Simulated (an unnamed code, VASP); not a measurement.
**NbP: VASP beside the unnamed code**

File INCAR:

```
SYSTEM = NbP
  PREC = Accurate
  ENCUT = 600
  EDIFF = 1E-6
  ISMEAR = 0
  SIGMA = 0.1
  LREAL = .FALSE.
  LASPH = .TRUE.
  NELM = 100
  ALGO = Normal
  ISIF = 3
  LWAVE = .FALSE.
  LCHARG = .FALSE.
  GGA = PE
  IBRION = 2
  NSW = 80
  EDIFFG = -0.01
```

KPOINTS

```
regular mesh
0
G
  15 15 12
  0 0 0
```

POSCAR

```
NbP
1.0
    3.3396515141      0.0000000000      0.0000000000
   -1.6698257570      2.8922230510      0.0000000000
    0.0000000000      0.0000000000      3.3271068159
Nb P
1 1
Direct
    0.6666666667      0.3333333333      0.5000000000
    0.3333333333      0.6666666667      0.0000000000
```

Input for the unnamed code:

```yaml
crystal:
  lattice:
    - [3.3396515141, 0.0, 0.0]
    - [-1.669825757, 2.892223051, 0.0]
    - [0.0, 0.0, 3.3271068159]
  atoms:
    - { symbol: Nb, position: [0.6666666667, 0.3333333333, 0.5] }
    - { symbol: P, position: [0.3333333333, 0.6666666667, 0.0] }
basis:
  ecutwfc: 420
kpoints:
  mp_grid: { grid: [15, 15, 12] }
hamiltonian:
  xc: pbe
scf:
  occupations: { method: gaussian, width: 0.1 }
output:
  forces: true
  stress: true
  eigenvalues: true
relax:
  adjacent_minimum: "off"
  f_tol: 0.01
  max_steps: 60
  cell: { stress_tol: 0.1 }
```

Alike in both runs: task relaxation of cell and atoms; functional PBE; k mesh 15 × 15 × 12; occupations gaussian, width 0.1 eV; no spin polarisation.

|  | VASP | unnamed code |
| --- | --- | --- |
| version | VASP 6.6.1 | unnamed code |
| potentials or method | VASP PAW PBE potentials, release 64 (Nb_sv, P), cutoff 600 eV | scalar-relativistic, plane waves, PAW |
| valence electrons in the cell | 18 | 18 |

VASP gave:

```
gap on the k mesh at the Fermi level, each at its own relaxed structure (eV) : none
relaxed volume (Å³/atom)                                                     : 16.01
relaxed length of the cell vector where the two differ most (Å)              : 3.329
```

Question: Which values does the unnamed code return?

Answer: gap on the k mesh at the Fermi level, each at its own relaxed structure (eV): none; relaxed volume (Å³/atom): 16.05; relaxed length of the cell vector where the two differ most (Å): 3.331.

A gap of «none» marks a metal or a gap that the smearing closes.

How long it took:

- unnamed code: 59 s of wall time on 1 thread (processor not recorded), started by `dft run input.yaml --threads 1 --pin off --max-ram 1331MiB --backend cpu --events-out ev --progress --plain --runs-dir out`.

Each time is that of a single run on a host shared with other jobs, which can slow it. The unnamed code's time covers its whole relaxation, of 4 steps. The unnamed code was a development build. These times show the scale of the cost.
